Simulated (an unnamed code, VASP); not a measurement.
Two plane-wave programs on Rb3Zn

INCAR

```
PREC = Accurate
ENCUT = 520
EDIFF = 1E-7
ISMEAR = -1
SIGMA = 0.05
LREAL = F
LASPH = T
NELM = 60
ALGO = Fast
ISIF = 2
LWAVE = F
LCHARG = F
GGA = PE
NBANDS = 28
```

Contents of KPOINTS:

```
Automatic mesh
0
Gamma
  6 6 6
```

POSCAR

```
Rb3Zn
1.0
   -3.0755947505      3.0755947505      6.1885695273
    3.0755947505     -3.0755947505      6.1885695273
    3.0755947505      3.0755947505     -6.1885695273
Rb Zn
3 1
Direct
    0.5000000000      0.5000000000      0.0000000000
    0.2500000000      0.7500000000      0.5000000000
    0.7500000000      0.2500000000      0.5000000000
    0.0000000000      0.0000000000      0.0000000000
```

Contents of input.yaml:

```yaml
crystal:
  lattice:
    - [-3.0755947505, 3.0755947505, 6.1885695273]
    - [3.0755947505, -3.0755947505, 6.1885695273]
    - [3.0755947505, 3.0755947505, -6.1885695273]
  atoms:
    - { symbol: Rb, position: [0.5, 0.5, 0.0] }
    - { symbol: Rb, position: [0.25, 0.75, 0.5] }
    - { symbol: Rb, position: [0.75, 0.25, 0.5] }
    - { symbol: Zn, position: [0.0, 0.0, 0.0] }
hamiltonian:
  xc: pbe
  pseudopotentials: { kind: paw }
kpoints:
  mp_grid: { grid: [6, 6, 6] }
scf:
  occupations: { method: fermi_dirac, width: 0.05 }
output:
  forces: true
  stress: true
  eigenvalues: true
```

Alike in both runs: task single point; functional PBE; k mesh 6 × 6 × 6; occupations fermi-dirac, width 0.05 eV; no spin polarisation.

```csv
,VASP,unnamed code
version,VASP 6.6.1,unnamed code
potentials or method,"VASP PAW PBE potentials, release 64 (Rb_sv, Zn)",unnamed-code PAW
plane-wave cutoff (eV),520,420
valence electrons in the cell,39,39
```

|  | VASP | unnamed code | unnamed code less VASP |
| --- | --- | --- | --- |
| gap on the k mesh at the Fermi level (eV) | none | none | - |
| pressure (GPa) | 0.3 | 0.3 | 0.00 |
| traceless stress, the component that is largest in VASP (GPa) | -0.08 | -0.08 | 0.000 |

A gap of «none» marks a metal or a gap that the smearing closes.

How long it took:

- unnamed code: 13 s of wall time on 2 threads of an Intel Xeon at 2.5 GHz (Skylake/Cascade Lake), started by `dft run input.yaml --threads 2 --pin off --max-ram 5120MiB --backend cpu --events-out ev --progress --plain --runs-dir out`.

Each time is that of a single run on a shared host, so it is rough. A time includes anything else that the run computed. The unnamed code was a development build. These times show the scale of the cost.
